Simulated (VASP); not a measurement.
Runs of VASP 6.6.1 on N. The structure is that of space group Fm-3m (No. 225), or close to it. The cells are those of the table. 

```csv
task,spin,cell,k mesh,gap on the mesh (eV),pressure (GPa),relaxed volume (Å³/atom)
single point,off,"a = 2.153 Å, angles 60.0°, 1 atom",24 × 24 × 24,none,0.1,-
relaxation of cell and atoms,off,"relaxed from a = 2.197 Å, angles 60.0°, 1 atom",10 × 10 × 10,none,0.0,(a)
single point,"collinear, ferromagnetic start","a = 2.197 Å, angles 60.0°, 1 atom",10 × 10 × 10,none,-12.6,-
relaxation of cell and atoms,off,"relaxed from a = 2.152 Å, angles 60.0°, 1 atom",24 × 24 × 24,none,0.0,7.06
single point,off,"a = 2.152 Å, angles 60.0°, 1 atom",10 × 10 × 10,none,0.1,-
```

Alike in all rows: level LDA; potentials or basis VASP PAW LDA potentials, release 64 (N); cutoff (eV) 600; smearing gaussian 0.1 eV.

Fill in the values left out.

(a) 7.05.

Caveats: an odd number of electrons without spin polarisation forces a metal (at least some runs); a magnetic or distorted state may lie lower (at least some runs); the cell stands under tension (at least some runs).

A gap of «none» marks levels without a gap at the run's occupations.

Wall time of the runs: LDA single point (3 runs), 6.6 to 31 s each; LDA cell relaxation (2 runs), 6.7 to 25 s each. They ran on one MPI rank of Intel Xeon (Emerald Rapids) or Intel Xeon 8481C. Launch command: `mpirun -np 1 vasp_std > vasp.out`. The times give a sense of scale, and aren't a controlled comparison. The hosts were shared with other jobs, which can slow a run.
